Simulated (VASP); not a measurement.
Here is a VASP 6.6.1 calculation.

The input POSCAR:

```
Ga
1.0
    2.2160233300     -3.7989918400      0.0000000000
    2.2160233300      3.7989918400      0.0000000000
    0.0000000000      0.0000000000      4.5555035300
Ga
4
Direct
    0.6556957200      0.3443042800      0.4154013900
    0.8443042800      0.1556957200      0.9154013900
    0.3443042800      0.6556957200      0.5845986100
    0.1556957200      0.8443042800      0.0845986100
```

Contents of INCAR.step1:

```
ALGO     = Normal         # electronic algorithm
EDIFF    = 1E-5           # SCF threshold, eV
ENCUT    = 550            # plane-wave cutoff, eV
GGA      = PE             # functional
GGA_COMPAT= False        
ISMEAR   = 0              # smearing method
LASPH    = True           # aspherical terms in the spheres
LCHARG   = False          # write CHGCAR
LREAL    = False          # projectors in reciprocal space
LWAVE    = True           # write WAVECAR
NBANDS   = 34             # bands
NELM     = 120            # most SCF steps
PREC     = Accurate       # precision mode
SIGMA    = 0.1            # smearing width, eV
```

File INCAR.step2:

```
ALGO     = Normal         # electronic algorithm
EDIFF    = 1E-6           # SCF threshold, eV
ENCUT    = 550            # plane-wave cutoff, eV
GGA_COMPAT= False        
ISIF     = 2              # what is computed and relaxed
ISMEAR   = 0              # smearing method
ISTART   = 1            
LASPH    = True           # aspherical terms in the spheres
LCHARG   = False          # write CHGCAR
LMIXTAU  = True         
LREAL    = False          # projectors in reciprocal space
LWAVE    = False          # write WAVECAR
METAGGA  = R2SCAN         # meta-GGA
NBANDS   = 34             # bands
NELM     = 120            # most SCF steps
PREC     = Accurate       # precision mode
SIGMA    = 0.1            # smearing width, eV
```

Contents of KPOINTS:

```
k-points
0
Gamma
  6 6 4
```

Potentials or basis: VASP PAW PBE potentials, release 64 (Ga_d).

Command:

```console
$ cat potpaw_PBE.64/Ga_d/POTCAR > POTCAR
$ cp INCAR.step1 INCAR
$ mpirun -np 1 vasp_std > vasp.out
$ cp INCAR.step2 INCAR
$ mpirun -np 1 vasp_std > vasp.out
```

Question: What does it give for the band gap on the k mesh?

Answer: Zero (bands 26 and 27 overlap by 0.99 eV).

Question: What does it give for the pressure?

Answer: 0.0 GPa.

Question: Estimate the largest force.

Answer: 0.030 eV/Å.

Stress tensor (GPa, compression positive):
```
 0.55  0.00  0.00
 0.00 -0.01  0.00
 0.00  0.00 -0.45
```

Caveat: the PAW data sets were made with another functional, which shifts forces and pressure a little.

Cost: the r2SCAN single point behind this (4 atoms in its input) took 4.2 min of wall time on one MPI rank of Intel Xeon 8481C. The host was shared with other jobs.
